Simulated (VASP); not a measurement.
# MgO (P1) in VASP: single point with PBE

Aim: the single point of MgO with PBE.

Everything below comes from runs of VASP 6.6.1. Logs are shortened: lines on timing, memory, paths and dates and some standing lists are left out, and cuts for length are marked.

### 1 The cell of the first run

The typed cell holds 8 atoms: a = 4.250 Å, b = 4.250 Å, c = 4.250 Å, α = 90.00°, β = 90.00°, γ = 90.00°.

### 2 Single point, PBE

File INCAR:

```
PREC = Accurate
ENCUT = 600
EDIFF = 1E-6
ISMEAR = -1
SIGMA = 0.1
LREAL = F
LASPH = T
NELM = 120
ALGO = Normal
ISIF = 2
LWAVE = F
LCHARG = F
GGA = PE
NBANDS = 26
GGA_COMPAT = F
```

File KPOINTS:

```
Automatic mesh
0
Gamma
  2 2 2
  0.5 0.5 0.5
```

File POSCAR:

```
MgO
1.0
    4.2500000000      0.0000000000      0.0000000000
    0.0000000000      4.2500000000      0.0000000000
    0.0000000000      0.0000000000      4.2500000000
Mg O
4 4
Direct
    0.9881106629      0.9703168346      0.0024584319
    0.5148397583      0.5241172842      0.0102881252
    0.4935616330      0.9821155292      0.5242616775
    0.0413930720      0.5052404239      0.4809206533
    0.4846921908      0.0342627386      0.0123255588
    0.9677703729      0.4974457838      0.9824535535
    0.9918857678      0.9886049486      0.4922915660
    0.5177465424      0.4978964571      0.4950004338
```

Potentials or basis: VASP PAW PBE potentials, release 64 (Mg, O).

The run is started by

```bash
$ cat potpaw_PBE.64/Mg/POTCAR potpaw_PBE.64/O/POTCAR > POTCAR
$ mpirun -np 1 vasp_std > vasp.out
```

OUTCAR:

```text
PREC = Accurate
   ENCUT = 600
   EDIFF = 1E-6
   ISMEAR = -1
   LREAL = F
   LASPH = T
   NELM = 120
   ISIF = 2
   GGA = PE

 ion  position               nearest neighbor table
   1  0.988  0.970  0.002-   6 2.01   7 2.08   5 2.13   5 2.16   7 2.17   6 2.24   2 2.76   4 2.84
                             3 2.92   2 2.93   3 2.96   4 2.98   3 3.06   4 3.06   3 3.09   2 3.10
   2  0.515  0.524  0.010-   6 1.93   8 2.06   5 2.09   5 2.17   8 2.19   6 2.33   1 2.76   4 2.84
                             3 2.84   3 2.93   1 2.93   4 3.00   4 3.02   3 3.10   1 3.10   4 3.17
   3  0.494  0.982  0.524-   8 2.06   5 2.09   7 2.12   7 2.14   5 2.19   8 2.20   4 2.80   2 2.84
                             1 2.92   2 2.93   4 2.94   1 2.96   1 3.06   1 3.09   4 3.09   2 3.10
   4  0.041  0.505  0.481-   8 2.03   7 2.07   6 2.14   6 2.15   7 2.21   8 2.23   3 2.80   2 2.84
                             1 2.84   3 2.94   1 2.98   2 3.00   2 3.02   1 3.06   3 3.09   2 3.17
   5  0.485  0.034  0.012-   2 2.09   3 2.09   1 2.13   1 2.16   2 2.17   3 2.19
   6  0.968  0.497  0.982-   2 1.93   1 2.01   4 2.14   4 2.15   1 2.24   2 2.33
   7  0.992  0.989  0.492-   4 2.07   1 2.08   3 2.12   3 2.14   1 2.17   4 2.21
   8  0.518  0.498  0.495-   4 2.03   2 2.06   3 2.06   2 2.19   3 2.20   4 2.23

  LATTYP: Found a simple cubic cell.
 ALAT       =     4.2500000000

  Lattice vectors:

 A1 = (   4.2500000000,   0.0000000000,   0.0000000000)
 A2 = (   0.0000000000,   4.2500000000,   0.0000000000)
 A3 = (   0.0000000000,   0.0000000000,   4.2500000000)

Analysis of symmetry for initial positions (statically):
=====================================================================
 Subroutine PRICEL returns:
 Original cell was already a primitive cell.

 Routine SETGRP: Setting up the symmetry group for a
 simple cubic supercell.

 Subroutine GETGRP returns: Found  1 space group operations
 (whereof  1 operations were pure point group operations)
 out of a pool of 48 trial point group operations.

The static configuration has the point symmetry C_1 .

Analysis of symmetry for dynamics (positions and initial velocities):
=====================================================================
 Subroutine PRICEL returns:
 Original cell was already a primitive cell.

 Routine SETGRP: Setting up the symmetry group for a
 simple cubic supercell.

 Subroutine GETGRP returns: Found  1 space group operations
 (whereof  1 operations were pure point group operations)
 out of a pool of 48 trial point group operations.

The dynamic configuration has the point symmetry C_1 .

 Subroutine INISYM returns: Found  1 space group operations
 (whereof  1 operations are pure point group operations),
 and found     1 'primitive' translations

----------------------------------------------------------------------------------------

                                     Primitive cell

  volume of cell :      76.7656

  direct lattice vectors                    reciprocal lattice vectors
     4.250000000  0.000000000  0.000000000     0.235294118  0.000000000  0.000000000
     0.000000000  4.250000000  0.000000000     0.000000000  0.235294118  0.000000000
     0.000000000  0.000000000  4.250000000     0.000000000  0.000000000  0.235294118

  length of vectors
     4.250000000  4.250000000  4.250000000     0.235294118  0.235294118  0.235294118

  position of ions in fractional coordinates (direct lattice)
     0.988110663  0.970316835  0.002458432
     0.514839758  0.524117284  0.010288125
     0.493561633  0.982115529  0.524261678
     0.041393072  0.505240424  0.480920653
     0.484692191  0.034262739  0.012325559
     0.967770373  0.497445784  0.982453554
     0.991885768  0.988604949  0.492291566
     0.517746542  0.497896457  0.495000434

  ion indices of the primitive-cell ions
   primitive index   ion index
                 1           1
                 2           2
                 3           3
                 4           4
                 5           5
                 6           6
                 7           7
                 8           8

----------------------------------------------------------------------------------------

 KPOINTS: Automatic mesh

Automatic generation of k-mesh.
 Grid dimensions read from file:
 generate k-points for:    2    2    2

 Generating k-lattice:

  Cartesian coordinates                     Fractional coordinates (reciprocal lattice)
     0.117647059  0.000000000  0.000000000     0.500000000  0.000000000  0.000000000
     0.000000000  0.117647059  0.000000000     0.000000000  0.500000000  0.000000000
     0.000000000  0.000000000  0.117647059     0.000000000  0.000000000  0.500000000

  Length of vectors
     0.117647059  0.117647059  0.117647059

  Shift w.r.t. Gamma in fractional coordinates (k-lattice)
     0.500000000  0.500000000  0.500000000

 Subroutine IBZKPT returns following result:
 ===========================================

 Found      4 irreducible k-points:

 Following reciprocal coordinates:
            Coordinates               Weight
  0.250000  0.250000  0.250000      2.000000
 -0.250000  0.250000  0.250000      2.000000
 -0.250000 -0.250000  0.250000      2.000000
  0.250000 -0.250000  0.250000      2.000000
   k-points           NKPTS =      4   k-points in BZ     NKDIM =      4   number of bands    NBANDS=     26
   number of dos      NEDOS =    301   number of ions     NIONS =      8
   total plane-waves  NPLWV =  46656
   dimension x,y,z NGX =    36 NGY =   36 NGZ =   36
   dimension x,y,z NGXF=    72 NGYF=   72 NGZF=   72
   ions per type =               4   4
   NGX,Y,Z   is equivalent  to a cutoff of  14.08, 14.08, 14.08 a.u.
   NGXF,Y,Z  is equivalent  to a cutoff of  28.16, 28.16, 28.16 a.u.
 SYSTEM =  unknown system
   PREC   = accura    normal or accurate (medium, high low for compatibility)
   ISTART =      0    job   : 0-new  1-cont  2-samecut
   ICHARG =      2    charge: 1-file 2-atom 10-const
   ISPIN  =      1    spin polarized calculation?
   LNONCOLLINEAR =      F non collinear calculations
   LSORBIT =      F    spin-orbit coupling
   LASPH  =      T    aspherical Exc in radial PAW
   ENCUT  =  600.0 eV  44.10 Ry    6.64 a.u.   8.49  8.49  8.49*2*pi/ulx,y,z
   NELM   =    120;   NELMIN=  2; NELMDL= -5     # of ELM steps
   EDIFF  = 0.1E-05   stopping-criterion for ELM
   LREAL  =      F    real-space projection
   EDIFFG = 0.1E-04   stopping-criterion for IOM
   NSW    =      0    number of steps for IOM
   IBRION =     -1    ionic relax: 0-MD 1-quasi-New 2-CG
   NFREE  =      0    steps in history (QN), initial steepest desc. (CG)
   ISIF   =      2    stress and relaxation
   ISYM   =      2    0-nonsym 1-usesym 2-fastsym
   POTIM  = 0.5000    time-step for ionic-motion
   TEBEG  =    0.0;   TEEND  =   0.0 temperature during run
   PSTRESS=    0.0 pullay stress
   NELECT =      32.0000    total number of electrons
   NUPDOWN=      -1.0000    fix difference up-down
   EMIN   =  10.00;   EMAX   =-10.00  energy-range for DOS
   EFERMI =   0.00;   METHOD = LEGACY
   ISMEAR =    -1;   SIGMA  =   0.10  broadening in eV -4-tet -1-fermi 0-gaus
   EFERMI_NEDOS =   21; number of points for ismear=-14 and -15
   IALGO  =     38    algorithm
   IMIX   =      4    mixing-type and parameters
     AMIX     =   0.40;   BMIX     =  1.00
     AMIX_MAG =   1.60;   BMIX_MAG =  1.00
  volume/ion in A,a.u.               =       9.60        64.76
  Fermi-wavevector in a.u.,A,eV,Ry     =   1.222933  2.311008 20.348389  1.495564
  Thomas-Fermi vector in A             =   2.358062
   LORBIT       =      0    0 simple, 1 ext, 2 COOP (PROOUT), +10 PAW based schemes
   GGA     = PE    functional components
   LHFCALC =     F    Hartree Fock is set to
   AEXX    =    0.0000 exact exchange contribution
   IVDW    =     0    specifies the selected vdW correction
   LEPSILON=     F    determine dielectric tensor
   LRPA    =     F    only Hartree local field effects (RPA)
 non-spin polarized calculation
  energy-cutoff  :      600.00
  volume of cell :       76.77
 maximum number of plane-waves:      2560
 NGX is ok and might be reduce to    36

 number of electron      31.9999997 magnetization

 Free energy of the ion-electron system (eV)
  ---------------------------------------------------
  ext. energy  EPLUGINS =         0.00000000
  ---------------------------------------------------
  free energy    TOTEN  =       -46.86477857 eV

  energy without entropy =      -46.86477857  energy(sigma->0) =      -46.86477857

 E-fermi :   5.2078     XC(G=0): -10.9472

 val. band max:        2.7313129360   @ k =  -0.2500  -0.2500   0.2500
 cond. band min:       9.6163717473   @ k =  -0.2500  -0.2500   0.2500
 fundamental gap:      6.8850588113
 Fermi energy:         5.2077772415

 k-point     1 :       0.2500    0.2500    0.2500
  band No.  band energies     occupation
      1     -13.5711      2.00000
      2     -12.8498      2.00000
      3     -12.7889      2.00000
      4     -12.7118      2.00000
      5      -0.8146      2.00000
      6      -0.7062      2.00000
[... 18 lines left out ...]
     25      15.8597      0.00000
     26      16.1908      0.00000

 k-point     2 :      -0.2500    0.2500    0.2500
  band No.  band energies     occupation
      1     -13.5764      2.00000
      2     -12.8079      2.00000
      3     -12.7774      2.00000
      4     -12.7597      2.00000
      5      -0.7643      2.00000
      6      -0.7068      2.00000
[... 18 lines left out ...]
     25      15.9259      0.00000
     26      16.3188      0.00000

 k-point     3 :      -0.2500   -0.2500    0.2500
  band No.  band energies     occupation
      1     -13.5712      2.00000
      2     -12.8595      2.00000
      3     -12.7910      2.00000
      4     -12.6993      2.00000
      5      -0.8614      2.00000
      6      -0.6908      2.00000
[... 18 lines left out ...]
     25      15.6639      0.00000
     26      16.1451      0.00000

 k-point     4 :       0.2500   -0.2500    0.2500
  band No.  band energies     occupation
      1     -13.5750      2.00000
      2     -12.8319      2.00000
      3     -12.7851      2.00000
      4     -12.7292      2.00000
      5      -0.7982      2.00000
      6      -0.7190      2.00000
[... 18 lines left out ...]
     25      15.9021      0.00000
     26      16.2219      0.00000

------------------------ aborting loop because EDIFF is reached ----------------------------------------

  FORCE on cell =-STRESS in cart. coord.  units (eV):
  Direction    XX          YY          ZZ          XY          YZ          ZX
  --------------------------------------------------------------------------------------
  -------------------------------------------------------------------------------------
  Total        1.8913477      0.5114544      0.3562256      0.5613924     -0.3766906     -0.0101982
  in kB       39.4743672     10.6745788      7.4347931     11.7168344     -7.8619198     -0.2128471
  external PRESSURE =      19.1945797 kB  Pullay stress =       0.0000000 kB

 VOLUME and BASIS-vectors are now :
 -----------------------------------------------------------------------------
  energy-cutoff  :      600.00
  volume of cell :       76.77
      direct lattice vectors                 reciprocal lattice vectors
     4.250000000  0.000000000  0.000000000     0.235294118  0.000000000  0.000000000
     0.000000000  4.250000000  0.000000000     0.000000000  0.235294118  0.000000000
     0.000000000  0.000000000  4.250000000     0.000000000  0.000000000  0.235294118

 POSITION                                       TOTAL-FORCE (eV/Angst)
 -----------------------------------------------------------------------------------
      4.19947      4.12385      0.01045         0.054109      1.675259     -0.169489
      2.18807      2.22750      0.04372        -0.762825     -1.101962     -0.363877
      2.09764      4.17399      2.22811         0.482325      1.224095     -0.668379
      0.17592      2.14727      2.04391        -1.568726     -0.962586      0.520818
      2.05994      0.14562      0.05238         0.005263     -1.583142     -0.333987
      4.11302      2.11414      4.17543         1.981680      0.242676      0.401665
      4.21551      4.20157      2.09224         0.540480      0.084879      0.321735
      2.20042      2.11606      2.10375        -0.732305      0.420779      0.291514
 -----------------------------------------------------------------------------------
    total drift:                                0.000927     -0.000365      0.001253

  FREE ENERGIE OF THE ION-ELECTRON SYSTEM (eV)
  ---------------------------------------------------
  free  energy   TOTEN  =       -46.8647785679 eV

  energy  without entropy=      -46.8647785678  energy(sigma->0) =      -46.86477857
```

Run time: 27 s. Hardware: 1 thread of Intel Xeon Platinum 8259CL at 2.50GHz (Skylake/Cascade Lake), shared host; peak memory 0.19 GiB.

What came out:

```
Free energy            : -46.8648 eV
Pressure               : 1.9 GPa
Largest force          : 2.036 eV/Å
Band gap on the k mesh : 6.89 eV
```

Forces on the atoms (eV/Å):
```
Mg   0.054  1.675 -0.169
Mg  -0.763 -1.102 -0.364
Mg   0.482  1.224 -0.668
Mg  -1.569 -0.963  0.521
O    0.005 -1.583 -0.334
O    1.982  0.243  0.402
O    0.540  0.085  0.322
O   -0.732  0.421  0.292
```

Caveat: the k points lie up to 0.74 Å⁻¹ apart; a shifted mesh leaves out Γ, where band edges can lie; forces of over 1 eV/Å act on the atoms, so gaps and moduli don't describe the material at rest. A k mesh can miss the band edges.
